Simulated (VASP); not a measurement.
# Co (Pm-3m) in VASP: a series of runs

Co is run at these levels: BLYP; tasks: single point.

All numbers are computed with VASP 6.6.1; they aren't measurements. Logs are shortened: lines on timing, memory, paths and dates and some standing lists are left out, and cuts for length are marked.

## Step 1: The cell of the first run

The structure is cubic, space group Pm-3m (No. 221). The conventional cell has a = 2.224 Å, b = 2.224 Å, c = 2.224 Å, α = 90.00°, β = 90.00°, γ = 90.00°. Within 2.9 Å of Co (site symmetry m-3m) lie 6 Co at 2.22 Å.

## Step 2: Single point, BLYP (volume scaled by 0.88)

Input file INCAR:

```
PREC = Accurate
ENCUT = 520
EDIFF = 1E-6
ISMEAR = -1
SIGMA = 0.1
LREAL = False
LASPH = True
NELM = 80
ALGO = Normal
ISIF = 2
LWAVE = False
LCHARG = True
GGA = B5
ALDAX = 1.0
AGGAX = 1.0
AGGAC = 1.0
ALDAC = 0.0
LELF = True
LVHAR = True
NBANDS = 10
```

Input file KPOINTS:

```
regular mesh
0
Gamma
  15 15 15
```

Input file POSCAR:

```
Co
1.0
    2.2236953445      0.0000000000      0.0000000000
    0.0000000000      2.2236953445      0.0000000000
    0.0000000000      0.0000000000      2.2236953445
Co
1
Direct
    0.0000000000      0.0000000000      0.0000000000
```

Potentials or basis: VASP PAW PBE potentials, release 64 (Co).

Command:

```
$ cat potpaw_PBE.64/Co/POTCAR > POTCAR
$ mpirun -np 1 vasp_std > vasp.out
```

OUTCAR:

```text
PREC = Accurate
   ENCUT = 520
   EDIFF = 1E-6
   ISMEAR = -1
   LREAL = False
   LASPH = True
   NELM = 80
   ISIF = 2
   GGA = B5

 ion  position               nearest neighbor table
   1  0.000  0.000  0.000-

  LATTYP: Found a simple cubic cell.
 ALAT       =     2.2236953445

  Lattice vectors:

 A1 = (   2.2236953445,   0.0000000000,   0.0000000000)
 A2 = (   0.0000000000,   2.2236953445,   0.0000000000)
 A3 = (   0.0000000000,   0.0000000000,   2.2236953445)

Analysis of symmetry for initial positions (statically):
=====================================================================
 Subroutine PRICEL returns:
 Original cell was already a primitive cell.

 Routine SETGRP: Setting up the symmetry group for a
 simple cubic supercell.

 Subroutine GETGRP returns: Found 48 space group operations
 (whereof 48 operations were pure point group operations)
 out of a pool of 48 trial point group operations.

The static configuration has the point symmetry O_h .

Analysis of symmetry for dynamics (positions and initial velocities):
=====================================================================
 Subroutine PRICEL returns:
 Original cell was already a primitive cell.

 Routine SETGRP: Setting up the symmetry group for a
 simple cubic supercell.

 Subroutine GETGRP returns: Found 48 space group operations
 (whereof 48 operations were pure point group operations)
 out of a pool of 48 trial point group operations.

The dynamic configuration has the point symmetry O_h .

 Subroutine INISYM returns: Found 48 space group operations
 (whereof 48 operations are pure point group operations),
 and found     1 'primitive' translations

----------------------------------------------------------------------------------------

                                     Primitive cell

  volume of cell :      10.9958

  direct lattice vectors                    reciprocal lattice vectors
     2.223695344  0.000000000  0.000000000     0.449701890  0.000000000  0.000000000
     0.000000000  2.223695344  0.000000000     0.000000000  0.449701890  0.000000000
     0.000000000  0.000000000  2.223695344     0.000000000  0.000000000  0.449701890

  length of vectors
     2.223695344  2.223695344  2.223695344     0.449701890  0.449701890  0.449701890

[... 74 lines left out ...]
   LSORBIT =      F    spin-orbit coupling
   LASPH  =      T    aspherical Exc in radial PAW
   ENCUT  =  520.0 eV  38.22 Ry    6.18 a.u.   4.13  4.13  4.13*2*pi/ulx,y,z
   NELM   =     80;   NELMIN=  2; NELMDL= -5     # of ELM steps
   EDIFF  = 0.1E-05   stopping-criterion for ELM
   LREAL  =      F    real-space projection
   EDIFFG = 0.1E-04   stopping-criterion for IOM
   NSW    =      0    number of steps for IOM
   IBRION =     -1    ionic relax: 0-MD 1-quasi-New 2-CG
   NFREE  =      0    steps in history (QN), initial steepest desc. (CG)
   ISIF   =      2    stress and relaxation
   ISYM   =      2    0-nonsym 1-usesym 2-fastsym
   POTIM  = 0.5000    time-step for ionic-motion
   TEBEG  =    0.0;   TEEND  =   0.0 temperature during run
   PSTRESS=    0.0 pullay stress
   NELECT =       9.0000    total number of electrons
   NUPDOWN=      -1.0000    fix difference up-down
   EMIN   =  10.00;   EMAX   =-10.00  energy-range for DOS
   EFERMI =   0.00;   METHOD = LEGACY
   ISMEAR =    -1;   SIGMA  =   0.10  broadening in eV -4-tet -1-fermi 0-gaus
   EFERMI_NEDOS =   21; number of points for ismear=-14 and -15
   IALGO  =     38    algorithm
   IMIX   =      4    mixing-type and parameters
     AMIX     =   0.40;   BMIX     =  1.00
     AMIX_MAG =   1.60;   BMIX_MAG =  1.00
  volume/ion in A,a.u.               =      11.00        74.20
  Fermi-wavevector in a.u.,A,eV,Ry     =   1.531371  2.893871 31.906978  2.345097
  Thomas-Fermi vector in A             =   2.638725
   LORBIT       =      0    0 simple, 1 ext, 2 COOP (PROOUT), +10 PAW based schemes
   GGA     = B5    functional components
   LHFCALC =     F    Hartree Fock is set to
   AEXX    =    0.0000 exact exchange contribution
   IVDW    =     0    specifies the selected vdW correction
   LEPSILON=     F    determine dielectric tensor
   LRPA    =     F    only Hartree local field effects (RPA)
 non-spin polarized calculation
  energy-cutoff  :      520.00
  volume of cell :       11.00
 maximum number of plane-waves:       308
 NGX is ok and might be reduce to    18
   NGX =  9   NGY =  9   NGZ =  9

 number of electron       8.9999995 magnetization

 Free energy of the ion-electron system (eV)
  ---------------------------------------------------
  ext. energy  EPLUGINS =         0.00000000
  ---------------------------------------------------
  free energy    TOTEN  =        -5.13965152 eV

  energy without entropy =       -5.05536648  energy(sigma->0) =       -5.09750900

 E-fermi :  10.6061     XC(G=0): -12.5940

 val. band max:       10.6042256700   @ k =   0.4667   0.3333   0.0667
 cond. band min:      10.6105660283   @ k =   0.4000   0.3333   0.1333
 fundamental gap:      0.0063403583
 Fermi energy:        10.6061477717

 k-point     1 :       0.0000    0.0000    0.0000
  band No.  band energies     occupation
      1       2.0597      2.00000
      2       6.5898      2.00000
      3       6.5898      2.00000
      4      11.1443      0.00916
      5      11.1443      0.00916
      6      11.1443      0.00916
      7      31.9352      0.00000
      8      31.9352      0.00000
      9      31.9352      0.00000
     10      36.4602      0.00000
[... 287 lines left out ...]
 k-point    24 :       0.3333    0.2000    0.0000
  band No.  band energies     occupation
      1       5.9202      2.00000
      2       7.4227      2.00000
      3       8.4426      2.00000
      4      10.0795      1.98972
      5      10.3869      1.79920
      6      10.7480      0.38966
      7      20.1835      0.00000
      8      28.1061      0.00000
      9      37.0466      0.00000
     10      38.1481      0.00000

 [... further k-points ...]
[... 5 lines left out ...]
  --------------------------------------------------------------------------------------
  -------------------------------------------------------------------------------------
  Total        1.8251687      1.8251687      1.8251687      0.0000000      0.0000000      0.0000000
  in kB      265.9424895    265.9424895    265.9424895      0.0000000      0.0000000      0.0000000
  external PRESSURE =     265.9424895 kB  Pullay stress =       0.0000000 kB

 VOLUME and BASIS-vectors are now :
 -----------------------------------------------------------------------------
  energy-cutoff  :      520.00
  volume of cell :       11.00
      direct lattice vectors                 reciprocal lattice vectors
     2.223695344  0.000000000  0.000000000     0.449701890  0.000000000  0.000000000
     0.000000000  2.223695344  0.000000000     0.000000000  0.449701890  0.000000000
     0.000000000  0.000000000  2.223695344     0.000000000  0.000000000  0.449701890

 POSITION                                       TOTAL-FORCE (eV/Angst)
 -----------------------------------------------------------------------------------
      0.00000      0.00000      0.00000         0.000000      0.000000      0.000000
 -----------------------------------------------------------------------------------
    total drift:                               -0.000000      0.000000      0.000000

  FREE ENERGIE OF THE ION-ELECTRON SYSTEM (eV)
  ---------------------------------------------------
  free  energy   TOTEN  =        -5.1396515211 eV

  energy  without entropy=       -5.0553664802  energy(sigma->0) =       -5.09750900
```

Run time: 12 s. Hardware: 1 thread of Intel Xeon Platinum 8559C (Emerald Rapids), shared host; peak memory 0.12 GiB.

Results:

| Item | Value |
| --- | --- |
| Free energy | -5.1397 eV |
| Pressure | 26.6 GPa |

Levels at points of the mesh, in eV from the Fermi level:
```tsv
k point	band 2	band 3	band 4	band 5	band 6	band 7	band 8	band 9
(0.00, 0.00, 0.00)	-4.02	-4.02	0.54	0.54	0.54	21.33	21.33	21.33
```

Caveat: the PAW data sets were made with another functional, which shifts forces and pressure a little; the run has no spin polarisation.

## Step 3: Single point, BLYP (volume scaled by 0.92)

Input file INCAR:

```
SYSTEM = Co
PREC     = Accurate       ! precision mode
ENCUT    = 520            ! plane-wave cutoff, eV
EDIFF    = 1E-7           ! SCF threshold, eV
ISMEAR   = -1             ! smearing method
SIGMA    = 0.1            ! smearing width, eV
LREAL    = .False.        ! projectors in reciprocal space
LASPH    = .True.         ! aspherical terms in the spheres
NELM     = 60             ! most SCF steps
ALGO     = Normal         ! electronic algorithm
ISIF     = 2              ! what is computed and relaxed
LWAVE    = .False.        ! write WAVECAR
LCHARG   = .True.         ! write CHGCAR
GGA      = B5             ! functional
ALDAX    = 1.0          
AGGAX    = 1.0          
AGGAC    = 1.0          
ALDAC    = 0.0          
LELF     = .True.         ! ELF
LVHAR    = .True.       
NBANDS   = 10             ! bands
```

Input file KPOINTS:

```
regular mesh
0
Gamma
  15 15 15
  0 0 0
```

Input file POSCAR:

```
Co
1.0
    2.2568897211      0.0000000000      0.0000000000
    0.0000000000      2.2568897211      0.0000000000
    0.0000000000      0.0000000000      2.2568897211
Co
1
Direct
    0.0000000000      0.0000000000      0.0000000000
```

Potentials or basis: VASP PAW PBE potentials, release 64 (Co).

Command:

```
$ cat potpaw_PBE.64/Co/POTCAR > POTCAR
$ mpirun -np 1 vasp_std > vasp.out
```

Run time: 13 s. Hardware: 1 thread of Intel Xeon Platinum 8559C (Emerald Rapids), shared host; peak memory 0.12 GiB.

It converged, with:

- Free energy: -5.2047 eV
- Pressure: 15.5 GPa

Levels at points of the mesh, in eV from the Fermi level:
```
           k point  band 1  band 2  band 3  band 4  band 5  band 6  band 7  band 8  band 9  band 10
(0.00, 0.00, 0.00)   -8.26   -3.77   -3.77    0.50    0.50    0.50   20.76   20.76   20.76    25.15
```

Caveat: the PAW data sets were made with another functional, which shifts forces and pressure a little; the run has no spin polarisation. Spin polarisation is off, so any magnetic state and its effect on volume and gap are missing.
